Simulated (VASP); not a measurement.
# Cr (R-3m) in VASP: a series of runs

Cr is run at these levels: PBEsol; tasks: single point.

All numbers are computed with VASP 6.6.1; they aren't measurements. Logs are shortened: lines on timing, memory, paths and dates and some standing lists are left out, and cuts for length are marked.

**1. The cell of the first run**

It takes space group R-3m (No. 166, trigonal). The conventional cell has a = 2.065 Å, b = 2.065 Å, c = 10.118 Å, α = 90.00°, β = 90.00°, γ = 120.00°. Cr (site symmetry -3m) has 6 Cr at 2.07 Å within 2.7 Å.

**2. Single point, PBEsol**

Input file INCAR:

```
SYSTEM = Cr
PREC     = Accurate       ! precision mode
ENCUT    = 520            ! plane-wave cutoff, eV
EDIFF    = 1E-6           ! SCF threshold, eV
ISMEAR   = 0              ! smearing method
SIGMA    = 0.15           ! smearing width, eV
LREAL    = .False.        ! projectors in reciprocal space
LASPH    = .True.         ! aspherical terms in the spheres
NELM     = 100            ! most SCF steps
ALGO     = Fast           ! electronic algorithm
ISIF     = 2              ! what is computed and relaxed
LWAVE    = .False.        ! write WAVECAR
LCHARG   = .True.         ! write CHGCAR
GGA      = PS             ! functional
LELF     = .True.         ! ELF
LVHAR    = .True.       
NBANDS   = 12             ! bands
```

Input file KPOINTS:

```
Automatic mesh
0
Gamma
  24 24 24
  0 0 0
```

Input file POSCAR:

```
Cr
1.0
    0.9736059785      2.4340149464      2.4340149464
    2.4340149464      0.9736059785      2.4340149464
    2.4340149464      2.4340149464      0.9736059785
Cr
1
Direct
    0.0000000000      0.0000000000      0.0000000000
```

Potentials or basis: VASP PAW PBE potentials, release 64 (Cr_pv).

The run is started by

```console
> cat potpaw_PBE.64/Cr_pv/POTCAR > POTCAR
> mpirun -np 1 vasp_std > vasp.out
```

OUTCAR:

```text
SYSTEM = Cr
   PREC = Accurate
   ENCUT = 520
   EDIFF = 1E-6
   ISMEAR = 0
   LREAL = .False.
   LASPH = .True.
   NELM = 100
   ISIF = 2
   GGA = PS

 ion  position               nearest neighbor table
   1  0.000  0.000  0.000-

  LATTYP: Found a trigonal (rhomboedric) cell.
 ALAT       =     3.5772567870
 COS(alpha) =     0.8333333333

  Lattice vectors:

 A1 = (   0.9736059785,   2.4340149464,   2.4340149464)
 A2 = (   2.4340149464,   0.9736059785,   2.4340149464)
 A3 = (   2.4340149464,   2.4340149464,   0.9736059785)

Analysis of symmetry for initial positions (statically):
=====================================================================
 Subroutine PRICEL returns:
 Original cell was already a primitive cell.

 Routine SETGRP: Setting up the symmetry group for a
 trigonal (rhombohedral) supercell.

 Subroutine GETGRP returns: Found 12 space group operations
 (whereof 12 operations were pure point group operations)
 out of a pool of 12 trial point group operations.

The static configuration has the point symmetry D_3d.

Analysis of symmetry for dynamics (positions and initial velocities):
=====================================================================
 Subroutine PRICEL returns:
 Original cell was already a primitive cell.

 Routine SETGRP: Setting up the symmetry group for a
 trigonal (rhombohedral) supercell.

 Subroutine GETGRP returns: Found 12 space group operations
 (whereof 12 operations were pure point group operations)
 out of a pool of 12 trial point group operations.

The dynamic configuration has the point symmetry D_3d.

 Subroutine INISYM returns: Found 12 space group operations
 (whereof 12 operations are pure point group operations),
 and found     1 'primitive' translations

----------------------------------------------------------------------------------------

                                     Primitive cell

  volume of cell :      12.4590

  direct lattice vectors                    reciprocal lattice vectors
     0.973605978  2.434014946  2.434014946    -0.399431492  0.285308209  0.285308209
     2.434014946  0.973605978  2.434014946     0.285308209 -0.399431492  0.285308209
     2.434014946  2.434014946  0.973605978     0.285308209  0.285308209 -0.399431492

  length of vectors
     3.577256787  3.577256787  3.577256787     0.567756167  0.567756167  0.567756167

  position of ions in fractional coordinates (direct lattice)
     0.000000000  0.000000000  0.000000000

  ion indices of the primitive-cell ions
   primitive index   ion index
                 1           1

----------------------------------------------------------------------------------------

 KPOINTS: Automatic mesh

Automatic generation of k-mesh.
 Grid dimensions read from file:
 generate k-points for:   24   24   24

 Generating k-lattice:

  Cartesian coordinates                     Fractional coordinates (reciprocal lattice)
    -0.016642979  0.011887842  0.011887842     0.041666667  0.000000000  0.000000000
     0.011887842 -0.016642979  0.011887842     0.000000000  0.041666667  0.000000000
     0.011887842  0.011887842 -0.016642979     0.000000000  0.000000000  0.041666667

  Length of vectors
     0.023656507  0.023656507  0.023656507

  Shift w.r.t. Gamma in fractional coordinates (k-lattice)
     0.000000000  0.000000000  0.000000000

 Subroutine IBZKPT returns following result:
 ===========================================

 Found   1313 irreducible k-points:

 Following reciprocal coordinates:
            Coordinates               Weight
  0.000000  0.000000  0.000000      1.000000
  0.041667  0.000000  0.000000      6.000000
  0.083333  0.000000  0.000000      6.000000
  0.125000  0.000000  0.000000      6.000000
  0.166667  0.000000 -0.000000      6.000000
  0.208333  0.000000 -0.000000      6.000000
[... 16 lines left out ...]
  0.416667  0.041667 -0.000000     12.000000
  0.458333  0.041667  0.000000     12.000000
 [... further k-points ...]
   k-points           NKPTS =   1313   k-points in BZ     NKDIM =   1313   number of bands    NBANDS=     12
   number of dos      NEDOS =    301   number of ions     NIONS =      1
   total plane-waves  NPLWV =  21952
   dimension x,y,z NGX =    28 NGY =   28 NGZ =   28
   dimension x,y,z NGXF=    56 NGYF=   56 NGZF=   56
   ions per type =               1
   NGX,Y,Z   is equivalent  to a cutoff of  13.01, 13.01, 13.01 a.u.
   NGXF,Y,Z  is equivalent  to a cutoff of  26.02, 26.02, 26.02 a.u.
 SYSTEM =  Cr
   PREC   = accura    normal or accurate (medium, high low for compatibility)
   ISTART =      0    job   : 0-new  1-cont  2-samecut
   ICHARG =      2    charge: 1-file 2-atom 10-const
   ISPIN  =      1    spin polarized calculation?
   LNONCOLLINEAR =      F non collinear calculations
   LSORBIT =      F    spin-orbit coupling
   LASPH  =      T    aspherical Exc in radial PAW
   ENCUT  =  520.0 eV  38.22 Ry    6.18 a.u.   6.65  6.65  6.65*2*pi/ulx,y,z
   NELM   =    100;   NELMIN=  2; NELMDL= -5     # of ELM steps
   EDIFF  = 0.1E-05   stopping-criterion for ELM
   LREAL  =      F    real-space projection
   EDIFFG = 0.1E-04   stopping-criterion for IOM
   NSW    =      0    number of steps for IOM
   IBRION =     -1    ionic relax: 0-MD 1-quasi-New 2-CG
   NFREE  =      0    steps in history (QN), initial steepest desc. (CG)
   ISIF   =      2    stress and relaxation
   ISYM   =      2    0-nonsym 1-usesym 2-fastsym
   POTIM  = 0.5000    time-step for ionic-motion
   TEBEG  =    0.0;   TEEND  =   0.0 temperature during run
   PSTRESS=    0.0 pullay stress
   NELECT =      12.0000    total number of electrons
   NUPDOWN=      -1.0000    fix difference up-down
   EMIN   =  10.00;   EMAX   =-10.00  energy-range for DOS
   EFERMI =   0.00;   METHOD = LEGACY
   ISMEAR =     0;   SIGMA  =   0.15  broadening in eV -4-tet -1-fermi 0-gaus
   EFERMI_NEDOS =   21; number of points for ismear=-14 and -15
   IALGO  =     68    algorithm
   IMIX   =      4    mixing-type and parameters
     AMIX     =   0.40;   BMIX     =  1.00
     AMIX_MAG =   1.60;   BMIX_MAG =  1.00
  volume/ion in A,a.u.               =      12.46        84.08
  Fermi-wavevector in a.u.,A,eV,Ry     =   1.616742  3.055200 35.563658  2.613855
  Thomas-Fermi vector in A             =   2.711279
   LORBIT       =      0    0 simple, 1 ext, 2 COOP (PROOUT), +10 PAW based schemes
   GGA     = PS    functional components
   LHFCALC =     F    Hartree Fock is set to
   AEXX    =    0.0000 exact exchange contribution
   IVDW    =     0    specifies the selected vdW correction
   LEPSILON=     F    determine dielectric tensor
   LRPA    =     F    only Hartree local field effects (RPA)
 non-spin polarized calculation
 RMM-DIIS sequential band-by-band and
 Gauss-broadening in eV      SIGMA  =   0.15
  energy-cutoff  :      520.00
  volume of cell :       12.46
 maximum number of plane-waves:       347
   NGX = 13   NGY = 13   NGZ = 13

 number of electron      11.9999997 magnetization

 Free energy of the ion-electron system (eV)
  ---------------------------------------------------
  ext. energy  EPLUGINS =         0.00000000
  ---------------------------------------------------
  free energy    TOTEN  =        -7.31041245 eV

  energy without entropy =       -7.29760540  energy(sigma->0) =       -7.30400892

 E-fermi :  10.0208     XC(G=0): -12.8210

 val. band max:       10.0204532595   @ k =  -0.1667  -0.3750   0.1250
 cond. band min:      10.0231206250   @ k =  -0.2500  -0.2500   0.1667
 fundamental gap:      0.0026673655
 Fermi energy:        10.0207863536

 k-point     1 :       0.0000    0.0000    0.0000
  band No.  band energies     occupation
      1     -33.4040      2.00000
      2     -31.2324      2.00000
      3     -31.2324      2.00000
      4       3.0634      2.00000
      5       5.4220      2.00000
      6       9.1253      2.00000
      7       9.1253      2.00000
      8      13.1893      0.00000
      9      13.1893      0.00000
     10      15.5010      0.00000
     11      17.8236      0.00000
     12      24.2592      0.00000

 k-point     2 :       0.0417    0.0000    0.0000
  band No.  band energies     occupation
      1     -33.3920      2.00000
      2     -31.3065      2.00000
      3     -31.2478      2.00000
      4       3.1686      2.00000
      5       5.5065      2.00000
      6       9.0411      2.00000
      7       9.2154      2.00000
      8      12.7417      0.00000
      9      13.1647      0.00000
     10      15.9653      0.00000
     11      17.8235      0.00000
     12      24.3069      0.00000

 k-point     3 :       0.0833    0.0000    0.0000
  band No.  band energies     occupation
      1     -33.3568      2.00000
      2     -31.5221      2.00000
      3     -31.2931      2.00000
      4       3.4735      2.00000
      5       5.7500      2.00000
      6       8.8148      2.00000
      7       9.4820      2.00000
      8      11.8677      0.00000
      9      13.0927      0.00000
     10      16.8859      0.00000
     11      17.8231      0.00000
     12      24.4554      0.00000

 k-point     4 :       0.1250    0.0000    0.0000
  band No.  band energies     occupation
      1     -33.3004      2.00000
      2     -31.8598      2.00000
      3     -31.3646      2.00000
      4       3.9463      2.00000
      5       6.1047      2.00000
      6       8.5383      2.00000
      7       9.9145      1.68392
      8      10.9238      0.00000
      9      12.9795      0.00000
     10      17.8225      0.00000
     11      17.8975      0.00000
     12      24.7195      0.00000

 k-point     5 :       0.1667    0.0000   -0.0000
  band No.  band energies     occupation
      1     -33.2265      2.00000
      2     -32.2908      2.00000
      3     -31.4570      2.00000
      4       4.5329      2.00000
      5       6.4171      2.00000
      6       8.4278      2.00000
      7      10.0079      1.09636
      8      10.4947      0.00001
      9      12.8340      0.00000
     10      17.8217      0.00000
     11      18.8902      0.00000
     12      25.1201      0.00000
[... 228 lines left out ...]
      1     -34.0282      2.00000
      2     -32.9001      2.00000
      3     -31.8773      2.00000
      4       5.0530      2.00000
      5       6.7996      2.00000
      6       8.4993      2.00000
      7      10.8914      0.00000
      8      12.1491      0.00000
      9      13.4941      0.00000
     10      17.8183      0.00000
     11      21.4106      0.00000
     12      27.8476      0.00000

 k-point    22 :       0.3750    0.0417    0.0000
  band No.  band energies     occupation
      1     -34.4441      2.00000
      2     -32.8163      2.00000
      3     -31.9768      2.00000
      4       4.6725      2.00000
      5       6.4792      2.00000
      6       9.1722      2.00000
      7      11.9355      0.00000
      8      12.0253      0.00000
      9      14.3295      0.00000
     10      17.8174      0.00000
     11      22.0742      0.00000
     12      26.3859      0.00000

 k-point    23 :       0.4167    0.0417   -0.0000
  band No.  band energies     occupation
      1     -34.7783      2.00000
      2     -32.7472      2.00000
      3     -32.0572      2.00000
      4       4.3536      2.00000
      5       6.1489      2.00000
      6       9.9069      1.71712
      7      11.8589      0.00000
      8      12.9993      0.00000
      9      15.0686      0.00000
     10      17.8166      0.00000
     11      22.7142      0.00000
     12      24.5622      0.00000

 k-point    24 :       0.4583    0.0417    0.0000
  band No.  band energies     occupation
      1     -35.0118      2.00000
      2     -32.6980      2.00000
      3     -32.1136      2.00000
      4       4.1286      2.00000
      5       5.9105      2.00000
      6      10.4941      0.00001
      7      11.7698      0.00000
      8      13.8525      0.00000
      9      15.6595      0.00000
     10      17.8160      0.00000
     11      22.9069      0.00000
     12      23.4694      0.00000

 [... further k-points ...]

------------------------ aborting loop because EDIFF is reached ----------------------------------------

  FORCE on cell =-STRESS in cart. coord.  units (eV):
  Direction    XX          YY          ZZ          XY          YZ          ZX
  --------------------------------------------------------------------------------------
  -------------------------------------------------------------------------------------
  Total        5.6753828      5.6753828      5.6753828     -3.9868536     -3.9868536     -3.9868536
  in kB      729.8309499    729.8309499    729.8309499   -512.6930199   -512.6930199   -512.6930199
  external PRESSURE =     729.8309499 kB  Pullay stress =       0.0000000 kB

 VOLUME and BASIS-vectors are now :
 -----------------------------------------------------------------------------
  energy-cutoff  :      520.00
  volume of cell :       12.46
      direct lattice vectors                 reciprocal lattice vectors
     0.973605978  2.434014946  2.434014946    -0.399431492  0.285308209  0.285308209
     2.434014946  0.973605978  2.434014946     0.285308209 -0.399431492  0.285308209
     2.434014946  2.434014946  0.973605978     0.285308209  0.285308209 -0.399431492

 POSITION                                       TOTAL-FORCE (eV/Angst)
 -----------------------------------------------------------------------------------
      0.00000      0.00000      0.00000         0.000000     -0.000000      0.000000
 -----------------------------------------------------------------------------------
    total drift:                               -0.000000      0.000000      0.000000

  FREE ENERGIE OF THE ION-ELECTRON SYSTEM (eV)
  ---------------------------------------------------
  free  energy   TOTEN  =        -7.3104124461 eV

  energy  without entropy=       -7.2976054019  energy(sigma->0) =       -7.30400892
```

Wall time 4.1 min (1 thread of AMD EPYC 9R45 (Zen 5), shared host); peak memory 0.29 GiB.

What came out:

| Property | Result |
| --- | --- |
| Free energy | -7.3104 eV |
| Pressure | 73.0 GPa |
| Band gap on the k mesh | zero (band 6 reaches 11.57 eV, above the bottom of band 7 at 8.19 eV) |

Levels at points of the mesh, in eV from the Fermi level:
```tsv
k point	band 2	band 3	band 4	band 5	band 6	band 7	band 8	band 9	band 10	band 11
(0.00, 0.00, 0.00)	-41.25	-41.25	-6.96	-4.60	-0.90	-0.90	3.17	3.17	5.48	7.80
(0.50, 0.00, 0.00)	-42.69	-42.12	-6.14	-4.27	0.79	1.82	4.94	5.55	7.79	11.99
(0.50, 0.50, 0.00)	-42.70	-42.12	-6.14	-4.68	1.55	1.92	5.55	6.09	7.79	10.61
(0.50, 0.50, 0.50)	-41.25	-41.25	-5.41	-3.43	-0.90	-0.90	-0.30	3.19	3.19	7.80
```

Caveat: the PAW data sets were made with another functional, which shifts forces and pressure a little; the run has no spin polarisation.

**3. Single point, PBEsol**

This run uses another cell than the first one, of the same volume but with other edges.

Input file INCAR:

```
SYSTEM = Cr
PREC = Accurate
ENCUT = 520
EDIFF = 1E-7
ISMEAR = 0
SIGMA = 0.15
LREAL = .False.
LASPH = .True.
NELM = 80
ALGO = Fast
ISIF = 2
LWAVE = .False.
LCHARG = .True.
GGA = PS
LELF = .True.
LVHAR = .True.
NBANDS = 12
```

Input file KPOINTS:

```
regular mesh
0
Gamma
  24 24 24
  0 0 0
```

Input file POSCAR:

```
Cr
1.0
   -0.3987540548      1.6637669183      1.6637669183
    1.6637669183     -0.3987540548      1.6637669183
    1.6637669183      1.6637669183     -0.3987540548
Cr
1
Direct
    0.0000000000      0.0000000000      0.0000000000
```

Potentials or basis: VASP PAW PBE potentials, release 64 (Cr_pv).

The run is started by

```console
> cat potpaw_PBE.64/Cr_pv/POTCAR > POTCAR
> mpirun -np 1 vasp_std > vasp.out
```

Wall time 82 s (1 thread of AMD EPYC 9R45 (Zen 5), shared host); peak memory 0.25 GiB.

Results (log left out):

```
Free energy            : -9.6843 eV
Pressure               : -13.8 GPa
Band gap on the k mesh : zero (band 6 reaches 11.31 eV, above the bottom of band 7 at 9.37 eV)
```

Stress tensor (GPa, compression positive):
```
-13.84  10.32  10.32
 10.32 -13.84  10.32
 10.32  10.32 -13.84
```

Levels at points of the mesh, in eV from the Fermi level:
```csv
k point,band 2,band 3,band 4,band 5,band 6,band 7,band 8,band 9,band 10,band 11
"(0.00, 0.00, 0.00)",-42.59,-42.37,-7.58,-2.43,-2.43,1.60,1.68,1.68,7.30,18.44
"(0.50, 0.00, 0.00)",-42.55,-42.42,-3.78,-2.23,-0.45,0.93,1.49,1.68,7.29,7.67
"(0.50, 0.50, 0.00)",-43.13,-42.47,-4.40,-2.90,1.40,1.65,3.30,3.89,7.30,9.94
"(0.50, 0.50, 0.50)",-43.00,-43.00,-4.06,-1.92,-1.92,3.18,3.18,5.45,7.30,13.30
```

Caveat: the PAW data sets were made with another functional, which shifts forces and pressure a little; the run has no spin polarisation.
